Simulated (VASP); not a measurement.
Wanted: the native input for a VASP 6.6.1 run.

* Task: relaxation of shape and atoms at fixed volume
* Functional: r2SCAN
* Potentials or basis: VASP PAW PBE potentials, release 64 (Ti_sv, O)
* Cutoff: 600 eV
* k mesh: 8 × 8 × 8
* Occupations: gaussian, width 0.02 eV
* Spin: no spin polarisation
* Dipole correction: no
* Further INCAR settings: ALGO = Normal; EDIFF = 1e-07; IBRION = 2; EDIFFG = -0.01; NSW = 50; ISIF = 4

Crystal: TiO2.

```
Ti O
1.0
    -1.91804    1.91804    4.92642
     1.91804   -1.91804    4.92642
     1.91804    1.91804   -4.92642
Ti O
2 4
Direct
  0.00000 0.00000 0.00000
  0.75000 0.25000 0.50000
  0.20517 0.20517 0.00000
  0.95517 0.45517 0.50000
  0.54483 0.04483 0.50000
  0.79483 0.79483 0.00000
```

One way to write it, as run:

POSCAR

```
TiO2
1.0
   -1.9180378731      1.9180378731      4.9264170531
    1.9180378731     -1.9180378731      4.9264170531
    1.9180378731      1.9180378731     -4.9264170531
Ti O
2 4
Direct
    0.0000000000      0.0000000000      0.0000000000
    0.7500000000      0.2500000000      0.5000000000
    0.2051664915      0.2051664915      0.0000000000
    0.9551664915      0.4551664915      0.5000000000
    0.5448335085      0.0448335085      0.5000000000
    0.7948335085      0.7948335085      0.0000000000
```

INCAR.step1

```
ALGO = Normal
EDIFF = 1E-4
ENCUT = 600
GGA = PE
ISMEAR = 0
LASPH = True
LCHARG = False
LREAL = False
LWAVE = True
NELM = 60
PREC = Accurate
SIGMA = 0.02
```

INCAR.step2

```
ALGO = Normal
EDIFF = 1E-7
EDIFFG = -0.01
ENCUT = 600
IBRION = 2
ISIF = 4
ISMEAR = 0
ISTART = 1
LASPH = True
LCHARG = False
LMIXTAU = True
LREAL = False
LWAVE = False
METAGGA = R2SCAN
NELM = 60
NSW = 50
PREC = Accurate
SIGMA = 0.02
```

KPOINTS

```
k-points
0
Gamma
  8 8 8
```

Potentials or basis: VASP PAW PBE potentials, release 64 (Ti_sv, O).

Launch:

```sh
$ cat potpaw_PBE.64/Ti_sv/POTCAR potpaw_PBE.64/O/POTCAR > POTCAR
$ cp INCAR.step1 INCAR
$ mpirun -np 1 vasp_std > vasp.out
$ cp INCAR.step2 INCAR
$ mpirun -np 1 vasp_std > vasp.out
```

It gave:

The energy gained by relaxing is 0.5 meV/atom. The ionic steps are 5, the pressure after relaxing is -9.5 GPa and the largest force after relaxing is 0.003 eV/Å. The band gap on the k mesh is 2.55 eV (least direct gap 2.78 eV).

Caveat: the PAW data sets were made with another functional, which shifts forces and pressure a little.

Wall time 100 min on 1 thread of Oxide Virtual Turin-like Processor, on a shared host, peak memory 0.42 GiB.
